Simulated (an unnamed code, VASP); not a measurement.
**Two plane-wave programs on CdTe**

```xyz
2
Lattice="0.0203 3.2574 3.2372 3.2574 0.0203 3.2372 3.2777 3.2777 0.0000" Properties=species:S:1:pos:R:3 pbc="T T T"
Cd    0.0000    0.0000    0.0000
Te    1.6389    1.6389    1.6186
```

Change from the starting cell: strained cell.

Alike in both runs: task relaxation of the atoms; functional PBEsol; k mesh 6 × 6 × 6; occupations gaussian, width 0.02 eV; no spin polarisation.

|  | VASP | unnamed code |
| --- | --- | --- |
| version | VASP 6.6.1 | unnamed code |
| potentials or method | VASP PAW PBE potentials, release 64 (Cd, Te) | scalar-relativistic, plane waves, PAW |
| plane-wave cutoff (eV) | 450 | 420 |
| valence electrons in the cell | 18 | 36 |

The unnamed code gave:

```
gap on the k mesh at the Fermi level, each at its own relaxed structure (eV) : 0.60
```

Task: What did VASP give for the same quantities?

Result: gap on the k mesh at the Fermi level, each at its own relaxed structure (eV): 0.61.

VASP's potentials were made for PBE, not for PBEsol, and the unnamed code warns of the same on its side. VASP's potentials hold 18 valence electrons a cell and the unnamed code's 36, so a difference there can come from the potentials and not from the codes. The unnamed code's warnings: stress scf threshold loose.

Spin-orbit coupling is off throughout.

Time and hardware:

|  | VASP | unnamed code |
| --- | --- | --- |
| wall time | not given | 3.4 s |
| run on | 1 core | 4 threads |
| processor | virtual AMD Turin | Intel Xeon 6975P-C (Granite Rapids) |
| launch command | `mpirun -np 1 vasp_std > vasp.out` | `dft run input.yaml --threads 4 --pin off --max-ram 10240MiB --backend cpu --events-out ev --progress --plain --runs-dir out` |

Each time is that of a single run on a host shared with other jobs, which can slow it. The unnamed code's time covers its whole relaxation, of 4 steps. The unnamed code was a development build. These times show the scale of the cost.
